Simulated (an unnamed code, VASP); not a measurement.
# Two plane-wave programs on LuHfO2

The input INCAR:

```
SYSTEM = LuHfO2
  ALGO = Normal
  EDIFF = 1E-6
  ENCUT = 520
  GGA = PE
  ISIF = 2
  ISMEAR = 0
  LASPH = .TRUE.
  LCHARG = .FALSE.
  LREAL = .FALSE.
  LWAVE = .FALSE.
  NBANDS = 32
  NELM = 100
  PREC = Accurate
  SIGMA = 0.1
```

File KPOINTS:

```
k-points
0
G
  6 6 6
  0 0 0
```

Contents of POSCAR:

```
LuHfO2
1.0
    1.5744862500      0.9090300600      6.2271407600
   -1.5744862500      0.9090300600      6.2271407600
    0.0000000000     -1.8180601300      6.2271407600
Lu Hf O
1 1 2
Direct
    0.5000000000      0.5000000000      0.5000000000
    0.0000000000      0.0000000000      0.0000000000
    0.2739999900      0.2739999900      0.2739999900
    0.7260000100      0.7260000100      0.7260000100
```

Input for the unnamed code:

```yaml
crystal:
  lattice:
    - [1.57448625, 0.90903006, 6.22714076]
    - [-1.57448625, 0.90903006, 6.22714076]
    - [0.0, -1.81806013, 6.22714076]
  atoms:
    - { symbol: Lu, position: [0.5, 0.5, 0.5] }
    - { symbol: Hf, position: [0.0, 0.0, 0.0] }
    - { symbol: O, position: [0.27399999, 0.27399999, 0.27399999] }
    - { symbol: O, position: [0.72600001, 0.72600001, 0.72600001] }
basis:
  ecutwfc: 420
kpoints:
  mp_grid: { grid: [6, 6, 6] }
hamiltonian:
  xc: pbe
scf:
  occupations: { method: gaussian, width: 0.1 }
  lower_state_search: "off"
output:
  forces: true
  stress: true
  eigenvalues: true
```

Change from the starting cell: species swapped into the NaTiS2 type (R-3m, No. 166).

Alike in both runs: task single point; functional PBE; k mesh 6 × 6 × 6; occupations gaussian, width 0.1 eV; no spin polarisation.

|  | VASP | unnamed code |
| --- | --- | --- |
| version | VASP 6.6.1 | unnamed code |
| potentials or method | VASP PAW PBE potentials, release 64 (Lu, Hf_pv, O) | scalar-relativistic, plane waves, PAW |
| plane-wave cutoff (eV) | 520 | 420 |
| valence electrons in the cell | 47 | 63 |

The unnamed code gave:

| Property | Result |
| --- | --- |
| gap on the k mesh at the Fermi level (eV) | none |
| pressure (GPa) | 11.7 |
| traceless stress, the component that is largest in VASP (GPa) | -11.69 |
| rms of the force components (eV/Å) | 0.548 |

Question: What did VASP give for the same quantities?

Answer: gap on the k mesh at the Fermi level (eV): none; pressure (GPa): 10.1; traceless stress, the component that is largest in VASP (GPa): -11.54; rms of the force components (eV/Å): 0.477.

Atom by atom the forces differ by 0.071 eV/Å (rms over components). A gap of «none» marks a metal or a gap that the smearing closes. VASP's potentials hold 47 valence electrons a cell and the unnamed code's 63, so a difference there can come from the potentials and not from the codes.

The k mesh is coarse, so the values compare programs but aren't converged. Neither program's run includes spin-orbit coupling.

Run times:

- unnamed code: 3.8 s of wall time on 1 thread of an Intel Xeon at 2.6 GHz (Ice Lake), started by `dft run input.yaml --threads 1 --pin off --max-ram 2560MiB --backend cpu --events-out ev --progress --plain --runs-dir out`.

Each time is that of a single run on a host shared with other jobs, which can slow it. A time includes anything else that the run computed. The unnamed code was a development build. These times show the scale of the cost.
